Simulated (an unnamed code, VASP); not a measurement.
## HfSiO4: VASP beside the unnamed code

File INCAR:

```
SYSTEM = HfSiO4
PREC     = Accurate       ! precision mode
ENCUT    = 600            ! plane-wave cutoff, eV
EDIFF    = 1E-6           ! SCF threshold, eV
ISMEAR   = 0              ! smearing method
SIGMA    = 0.1            ! smearing width, eV
LREAL    = .FALSE.        ! projectors in reciprocal space
LASPH    = .TRUE.         ! aspherical terms in the spheres
NELM     = 120            ! most SCF steps
ALGO     = Normal         ! electronic algorithm
ISIF     = 2              ! what is computed and relaxed
LWAVE    = .FALSE.        ! write WAVECAR
LCHARG   = .FALSE.        ! write CHGCAR
GGA      = PE             ! functional
NBANDS   = 50             ! bands
GGA_COMPAT= .FALSE.
```

File KPOINTS:

```
regular mesh
0
G
  4 4 4
  0 0 0
```

The input POSCAR:

```
HfSiO4
1.0
    6.0528169540      0.0000000000      0.0000000000
    0.0000000000      4.9386084037      0.0000000000
    0.0000000000      0.0000000000      4.7877088278
Hf Si O
2 2 8
Direct
    0.5000000000      0.9427254149      0.8023933138
    0.0000000000      0.0572745851      0.3023933138
    0.5000000000      0.3542842778      0.2355690452
    0.0000000000      0.6457157222      0.7355690452
    0.7903190212      0.8265069156      0.5966145628
    0.7096809788      0.1734930844      0.0966145628
    0.2903190212      0.1734930844      0.0966145628
    0.2096809788      0.8265069156      0.5966145628
    0.0000000000      0.3485515694      0.5979786071
    0.5000000000      0.6514484306      0.0979786071
    0.0000000000      0.7036596562      0.0664309983
    0.5000000000      0.2963403438      0.5664309983
```

Input for the unnamed code:

```yaml
crystal:
  lattice:
    - [6.052816954, 0.0, 0.0]
    - [0.0, 4.9386084037, 0.0]
    - [0.0, 0.0, 4.7877088278]
  atoms:
    - { symbol: Hf, position: [0.5, 0.9427254149, 0.8023933138] }
    - { symbol: Hf, position: [0.0, 0.0572745851, 0.3023933138] }
    - { symbol: Si, position: [0.5, 0.3542842778, 0.2355690452] }
    - { symbol: Si, position: [0.0, 0.6457157222, 0.7355690452] }
    - { symbol: O, position: [0.7903190212, 0.8265069156, 0.5966145628] }
    - { symbol: O, position: [0.7096809788, 0.1734930844, 0.0966145628] }
    - { symbol: O, position: [0.2903190212, 0.1734930844, 0.0966145628] }
    - { symbol: O, position: [0.2096809788, 0.8265069156, 0.5966145628] }
    - { symbol: O, position: [0.0, 0.3485515694, 0.5979786071] }
    - { symbol: O, position: [0.5, 0.6514484306, 0.0979786071] }
    - { symbol: O, position: [0.0, 0.7036596562, 0.0664309983] }
    - { symbol: O, position: [0.5, 0.2963403438, 0.5664309983] }
basis:
  ecutwfc: 420
kpoints:
  mp_grid: { grid: [4, 4, 4] }
hamiltonian:
  xc: pbe
scf:
  occupations: { method: gaussian, width: 0.1 }
  lower_state_search: "off"
output:
  forces: true
  stress: true
  eigenvalues: true
```

Change from the starting cell: species swapped into the CdSO4 type (Pmn2_1, No. 31).

Alike in both runs: task single point; functional PBE; k mesh 4 × 4 × 4; occupations gaussian, width 0.1 eV; no spin polarisation.

```csv
,VASP,unnamed code
version,VASP 6.6.1,unnamed code
potentials or method,"VASP PAW PBE potentials, release 64 (Hf_pv, Si, O)","scalar-relativistic, plane waves, PAW"
plane-wave cutoff (eV),600,420
valence electrons in the cell,76,108
```

VASP gave:

* gap on the k mesh at the Fermi level (eV): 4.59
* least direct gap on the mesh (eV): 4.69
* pressure (GPa): -1.5
* traceless stress, the component that is largest in VASP (GPa): -0.25
* rms of the force components (eV/Å): 0.086

Q: What did the unnamed code give for the same quantities?

A: gap on the k mesh at the Fermi level (eV): 4.63; least direct gap on the mesh (eV): 4.73; pressure (GPa): 0.1; traceless stress, the component that is largest in VASP (GPa): -0.21; rms of the force components (eV/Å): 0.023.

Atom by atom the forces differ by 0.092 eV/Å (rms over components). With one functional, cell and mesh, what is left measures potentials, basis and numerics. VASP's potentials hold 76 valence electrons a cell and the unnamed code's 108, so a difference there can come from the potentials and not from the codes.

Neither program's run includes spin-orbit coupling.

Time and hardware:

- unnamed code: 19 s of wall time on 1 thread of an Intel Xeon Platinum 8488C (Sapphire Rapids), started by `dft run input.yaml --threads 1 --pin off --max-ram 2560MiB --backend cpu --events-out ev --progress --plain --runs-dir out`.

Each time is that of a single run on a shared host, so it is rough. A run may also have computed things that aren't shown. The unnamed code was a development build. These times show the scale of the cost.
